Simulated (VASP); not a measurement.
# Fe (P6_3/mmc) in VASP: single point with revPBE

Aim: the single point of Fe with revPBE.

All numbers are computed with VASP 6.6.1; they aren't measurements. Logs are shortened: lines on timing, memory, paths and dates and some standing lists are left out, and cuts for length are marked.

### 1 The cell of the first run

It takes space group P6_3/mmc (No. 194, hexagonal). Conventional cell: a = 2.440 Å, b = 2.440 Å, c = 3.855 Å, α = 90.00°, β = 90.00°, γ = 120.00°. Fe (site symmetry -6m2) has 12 Fe at 2.39 to 2.44 Å within 3.2 Å.

This isn't the form of Fe at room conditions, which is bcc.

### 2 Single point, revPBE, collinear spin, antiferromagnetic start (9.94 Å³/atom)

INCAR

```
SYSTEM = Fe
ALGO = Normal
EDIFF = 1E-6
ENCUT = 690
GGA = RE
GGA_COMPAT = .False.
ISIF = 2
ISMEAR = -1
ISPIN = 2
LASPH = .True.
LCHARG = .False.
LMAXMIX = 4
LORBIT = 11
LREAL = .False.
LWAVE = .False.
MAGMOM = 2.5 -2.5
NBANDS = 27
NELM = 200
PREC = Accurate
SIGMA = 0.05
```

KPOINTS

```
k-points
0
Gamma
  16 16 9
  0 0 0
```

POSCAR

```
Fe
1.0
    2.4404412294      0.0000000000      0.0000000000
   -1.2202206147      2.1134841011      0.0000000000
    0.0000000000      0.0000000000      3.8550738371
Fe
2
Direct
    0.3333333333      0.6666666667      0.2500000000
    0.6666666667      0.3333333333      0.7500000000
```

Potentials or basis: VASP PAW PBE potentials, release 64 (Fe_sv).

The run is started by

```bash
$ cat potpaw_PBE.64/Fe_sv/POTCAR > POTCAR
$ mpirun -np 1 vasp_std > vasp.out
```

OUTCAR:

```text
SYSTEM = Fe
   EDIFF = 1E-6
   ENCUT = 690
   GGA = RE
   ISIF = 2
   ISMEAR = -1
   ISPIN = 2
   LASPH = .True.
   LORBIT = 11
   LREAL = .False.
   NELM = 200
   PREC = Accurate

 ion  position               nearest neighbor table
   1  0.333  0.667  0.250-   2 2.39   2 2.39   2 2.39   2 2.39   2 2.39   2 2.39
   2  0.667  0.333  0.750-   1 2.39   1 2.39   1 2.39   1 2.39   1 2.39   1 2.39

  LATTYP: Found a hexagonal cell.
 ALAT       =     2.4404412294
 C/A-ratio  =     1.5796626408

  Lattice vectors:

 A1 = (   2.4404412294,   0.0000000000,   0.0000000000)
 A2 = (  -1.2202206147,   2.1134841011,   0.0000000000)
 A3 = (   0.0000000000,   0.0000000000,   3.8550738371)

Analysis of symmetry for initial positions (statically):
=====================================================================
 Subroutine PRICEL returns:
 Original cell was already a primitive cell.

 Routine SETGRP: Setting up the symmetry group for a
 hexagonal supercell.

 Subroutine GETGRP returns: Found 24 space group operations
 (whereof 12 operations were pure point group operations)
 out of a pool of 24 trial point group operations.

The static configuration has the point symmetry D_3d.
 The point group associated with its full space group is D_6h.

Analysis of symmetry for dynamics (positions and initial velocities):
=====================================================================
 Subroutine PRICEL returns:
 Original cell was already a primitive cell.

 Routine SETGRP: Setting up the symmetry group for a
 hexagonal supercell.

 Subroutine GETGRP returns: Found 24 space group operations
 (whereof 12 operations were pure point group operations)
 out of a pool of 24 trial point group operations.

The dynamic configuration has the point symmetry D_3d.
 The point group associated with its full space group is D_6h.

Analysis of structural, dynamic, and magnetic symmetry:
=====================================================================
 Subroutine PRICEL returns:
 Original cell was already a primitive cell.

 Routine SETGRP: Setting up the symmetry group for a
 hexagonal supercell.

 Subroutine GETGRP returns: Found 24 space group operations
 (whereof 12 operations were pure point group operations)
 out of a pool of 24 trial point group operations.

The overall configuration has the point symmetry D_3d.
 The point group associated with its full space group is D_6h.

 Subroutine INISYM returns: Found 24 space group operations
 (whereof 12 operations are pure point group operations),
 and found     1 'primitive' translations

----------------------------------------------------------------------------------------

                                     Primitive cell

  volume of cell :      19.8838

  direct lattice vectors                    reciprocal lattice vectors
     2.440441229  0.000000000  0.000000000     0.409761968  0.236576182  0.000000000
    -1.220220615  2.113484101  0.000000000     0.000000000  0.473152365  0.000000000
     0.000000000  0.000000000  3.855073837     0.000000000  0.000000000  0.259398404

  length of vectors
     2.440441229  2.440441229  3.855073837     0.473152365  0.473152365  0.259398404

  position of ions in fractional coordinates (direct lattice)
     0.333333333  0.666666667  0.250000000
     0.666666667  0.333333333  0.750000000

  ion indices of the primitive-cell ions
   primitive index   ion index
                 1           1
                 2           2

----------------------------------------------------------------------------------------

 KPOINTS: k-points

Automatic generation of k-mesh.
 Grid dimensions read from file:
 generate k-points for:   16   16    9

 Generating k-lattice:

  Cartesian coordinates                     Fractional coordinates (reciprocal lattice)
     0.025610123  0.014786011  0.000000000     0.062500000  0.000000000  0.000000000
     0.000000000  0.029572023  0.000000000     0.000000000  0.062500000  0.000000000
     0.000000000  0.000000000  0.028822045     0.000000000  0.000000000  0.111111111

  Length of vectors
     0.029572023  0.029572023  0.028822045

  Shift w.r.t. Gamma in fractional coordinates (k-lattice)
     0.000000000  0.000000000  0.000000000

 Subroutine IBZKPT returns following result:
 ===========================================

 Found    150 irreducible k-points:

 Following reciprocal coordinates:
            Coordinates               Weight
  0.000000  0.000000  0.000000      1.000000
  0.062500  0.000000  0.000000      6.000000
  0.125000  0.000000  0.000000      6.000000
  0.187500 -0.000000  0.000000      6.000000
  0.250000  0.000000  0.000000      6.000000
  0.312500  0.000000  0.000000      6.000000
[... 16 lines left out ...]
  0.187500  0.187500  0.000000      6.000000
  0.250000  0.187500  0.000000     12.000000
 [... further k-points ...]
   k-points           NKPTS =    150   k-points in BZ     NKDIM =    150   number of bands    NBANDS=     27
   number of dos      NEDOS =    301   number of ions     NIONS =      2
   total plane-waves  NPLWV =  20736
   dimension x,y,z NGX =    24 NGY =   24 NGZ =   36
   dimension x,y,z NGXF=    48 NGYF=   48 NGZF=   72
   ions per type =               2
   NGX,Y,Z   is equivalent  to a cutoff of  16.35, 16.35, 15.52 a.u.
   NGXF,Y,Z  is equivalent  to a cutoff of  32.70, 32.70, 31.05 a.u.
 SYSTEM =  Fe
   PREC   = accura    normal or accurate (medium, high low for compatibility)
   ISTART =      0    job   : 0-new  1-cont  2-samecut
   ICHARG =      2    charge: 1-file 2-atom 10-const
   ISPIN  =      2    spin polarized calculation?
   LNONCOLLINEAR =      F non collinear calculations
   LSORBIT =      F    spin-orbit coupling
   LASPH  =      T    aspherical Exc in radial PAW
   ENCUT  =  690.0 eV  50.71 Ry    7.12 a.u.   5.23  5.23  8.26*2*pi/ulx,y,z
   NELM   =    200;   NELMIN=  2; NELMDL= -5     # of ELM steps
   EDIFF  = 0.1E-05   stopping-criterion for ELM
   LREAL  =      F    real-space projection
   EDIFFG = 0.1E-04   stopping-criterion for IOM
   NSW    =      0    number of steps for IOM
   IBRION =     -1    ionic relax: 0-MD 1-quasi-New 2-CG
   NFREE  =      0    steps in history (QN), initial steepest desc. (CG)
   ISIF   =      2    stress and relaxation
   ISYM   =      2    0-nonsym 1-usesym 2-fastsym
   POTIM  = 0.5000    time-step for ionic-motion
   TEBEG  =    0.0;   TEEND  =   0.0 temperature during run
   PSTRESS=    0.0 pullay stress
   NELECT =      32.0000    total number of electrons
   NUPDOWN=      -1.0000    fix difference up-down
   EMIN   =  10.00;   EMAX   =-10.00  energy-range for DOS
   EFERMI =   0.00;   METHOD = LEGACY
   ISMEAR =    -1;   SIGMA  =   0.05  broadening in eV -4-tet -1-fermi 0-gaus
   EFERMI_NEDOS =   21; number of points for ismear=-14 and -15
   IALGO  =     38    algorithm
   IMIX   =      4    mixing-type and parameters
     AMIX     =   0.40;   BMIX     =  1.00
     AMIX_MAG =   1.60;   BMIX_MAG =  1.00
  volume/ion in A,a.u.               =       9.94        67.09
  Fermi-wavevector in a.u.,A,eV,Ry     =   1.918484  3.625409 50.077334  3.680580
  Thomas-Fermi vector in A             =   2.953473
   LORBIT       =     11    0 simple, 1 ext, 2 COOP (PROOUT), +10 PAW based schemes
   GGA     = RE    functional components
   LHFCALC =     F    Hartree Fock is set to
   AEXX    =    0.0000 exact exchange contribution
   IVDW    =     0    specifies the selected vdW correction
   LEPSILON=     F    determine dielectric tensor
   LRPA    =     F    only Hartree local field effects (RPA)
 spin polarized calculation
  energy-cutoff  :      690.00
  volume of cell :       19.88
 maximum number of plane-waves:       832
 NGX is ok and might be reduce to    24

 number of electron      31.9999988 magnetization       0.0000000

 number of electron      31.9999988 magnetization      -0.0000000

 Free energy of the ion-electron system (eV)
  ---------------------------------------------------
  ext. energy  EPLUGINS =         0.00000000
  ---------------------------------------------------
  free energy    TOTEN  =       -15.65664280 eV

  energy without entropy =      -15.63959989  energy(sigma->0) =      -15.64812134

 E-fermi :  14.4630     XC(G=0): -14.5067

 val. band max:       14.4595535683   @ k =   0.0000   0.0000   0.1111
 cond. band min:      14.4787896094   @ k =   0.1250   0.0625   0.3333
 fundamental gap:      0.0192360411
 Fermi energy:        14.4630204708

 spin component 1

 k-point     1 :       0.0000    0.0000    0.0000
  band No.  band energies     occupation
      1     -72.9449      1.00000
      2     -72.7961      1.00000
      3     -39.2525      1.00000
      4     -38.6628      1.00000
      5     -38.6628      1.00000
      6     -38.5575      1.00000
[... 19 lines left out ...]
     26      40.8098      0.00000
     27      41.7794      0.00000

 k-point     2 :       0.0625    0.0000    0.0000
  band No.  band energies     occupation
      1     -72.9408      1.00000
      2     -72.7946      1.00000
      3     -39.2441      1.00000
      4     -38.6798      1.00000
      5     -38.6686      1.00000
      6     -38.5755      1.00000
[... 19 lines left out ...]
     26      40.7321      0.00000
     27      43.1653      0.00000

 k-point     3 :       0.1250    0.0000    0.0000
  band No.  band energies     occupation
      1     -72.9289      1.00000
      2     -72.7901      1.00000
      3     -39.2192      1.00000
      4     -38.7287      1.00000
      5     -38.6851      1.00000
      6     -38.6257      1.00000
[... 594 lines left out ...]
      1     -72.8586      1.00000
      2     -72.7713      1.00000
      3     -39.0590      1.00000
      4     -38.9280      1.00000
      5     -38.9267      1.00000
      6     -38.7542      1.00000
[... 19 lines left out ...]
     26      37.3028      0.00000
     27      38.1971      0.00000

 k-point    24 :       0.2500    0.1875    0.0000
  band No.  band energies     occupation
      1     -72.8378      1.00000
      2     -72.7694      1.00000
      3     -39.0044      1.00000
      4     -38.9966      1.00000
      5     -38.9518      1.00000
      6     -38.7960      1.00000
[... 19 lines left out ...]
     26      35.3028      0.00000
     27      37.2602      0.00000

 [... further k-points ...]

 spin component 2

 k-point     1 :       0.0000    0.0000    0.0000
  band No.  band energies     occupation
      1     -72.9449      1.00000
      2     -72.7961      1.00000
      3     -39.2525      1.00000
      4     -38.6628      1.00000
      5     -38.6628      1.00000
      6     -38.5575      1.00000
[... 19 lines left out ...]
     26      40.8098      0.00000
     27      41.7794      0.00000

 k-point     2 :       0.0625    0.0000    0.0000
  band No.  band energies     occupation
      1     -72.9408      1.00000
      2     -72.7946      1.00000
      3     -39.2441      1.00000
      4     -38.6798      1.00000
      5     -38.6686      1.00000
      6     -38.5755      1.00000
[... 19 lines left out ...]
     26      40.7321      0.00000
     27      43.1637      0.00000

 k-point     3 :       0.1250    0.0000    0.0000
  band No.  band energies     occupation
      1     -72.9289      1.00000
      2     -72.7901      1.00000
      3     -39.2192      1.00000
      4     -38.7287      1.00000
      5     -38.6851      1.00000
      6     -38.6257      1.00000
[... 594 lines left out ...]
      1     -72.8586      1.00000
      2     -72.7713      1.00000
      3     -39.0590      1.00000
      4     -38.9280      1.00000
      5     -38.9267      1.00000
      6     -38.7542      1.00000
[... 19 lines left out ...]
     26      37.3028      0.00000
     27      38.1971      0.00000

 k-point    24 :       0.2500    0.1875    0.0000
  band No.  band energies     occupation
      1     -72.8378      1.00000
      2     -72.7694      1.00000
      3     -39.0044      1.00000
      4     -38.9966      1.00000
      5     -38.9518      1.00000
      6     -38.7960      1.00000
[... 19 lines left out ...]
     26      35.3028      0.00000
     27      37.2602      0.00000

 [... further k-points ...]
[... 5 lines left out ...]
  --------------------------------------------------------------------------------------
  -------------------------------------------------------------------------------------
  Total        1.2397728      1.2397728      1.3464026     -0.0000000      0.0000000      0.0000000
  in kB       99.8970475     99.8970475    108.4889449     -0.0000000      0.0000000      0.0000000
  external PRESSURE =     102.7610133 kB  Pullay stress =       0.0000000 kB

 VOLUME and BASIS-vectors are now :
 -----------------------------------------------------------------------------
  energy-cutoff  :      690.00
  volume of cell :       19.88
      direct lattice vectors                 reciprocal lattice vectors
     2.440441229  0.000000000  0.000000000     0.409761968  0.236576182  0.000000000
    -1.220220615  2.113484101  0.000000000     0.000000000  0.473152365  0.000000000
     0.000000000  0.000000000  3.855073837     0.000000000  0.000000000  0.259398404

 POSITION                                       TOTAL-FORCE (eV/Angst)
 -----------------------------------------------------------------------------------
     -0.00000      1.40899      0.96377         0.000000     -0.000000      0.000000
      1.22022      0.70449      2.89131        -0.000000      0.000000      0.000000
 -----------------------------------------------------------------------------------
    total drift:                                0.000000     -0.000000      0.000000

  FREE ENERGIE OF THE ION-ELECTRON SYSTEM (eV)
  ---------------------------------------------------
  free  energy   TOTEN  =       -15.6566427966 eV

  energy  without entropy=      -15.6395998929  energy(sigma->0) =      -15.64812134

 total charge

# of ion       s       p       d       tot
------------------------------------------
    1        2.210   6.064   5.549  13.823
    2        2.210   6.064   5.549  13.823
--------------------------------------------------
tot          4.420  12.128  11.097  27.646

 magnetization (x)

# of ion       s       p       d       tot
------------------------------------------
    1       -0.000   0.000  -0.000  -0.000
    2        0.000  -0.000   0.000   0.000
--------------------------------------------------
tot          0.000   0.000   0.000   0.000
```

Wall time 10 min (1 thread of AMD EPYC 7R43 (Zen 3), shared host); peak memory 0.24 GiB.

Results:

* Free energy: -15.6566 eV
* Pressure: 10.3 GPa
* Band gap on the k mesh: zero (filled and empty bands overlap)
* Net moment: 0.00 μB per cell
* Valence electrons inside the program's atomic spheres: Fe 13.82

Caveat: the cell stands under pressure; the moments typed at the start vanished in this run; the PAW data sets were made with another functional, which shifts forces and pressure a little.
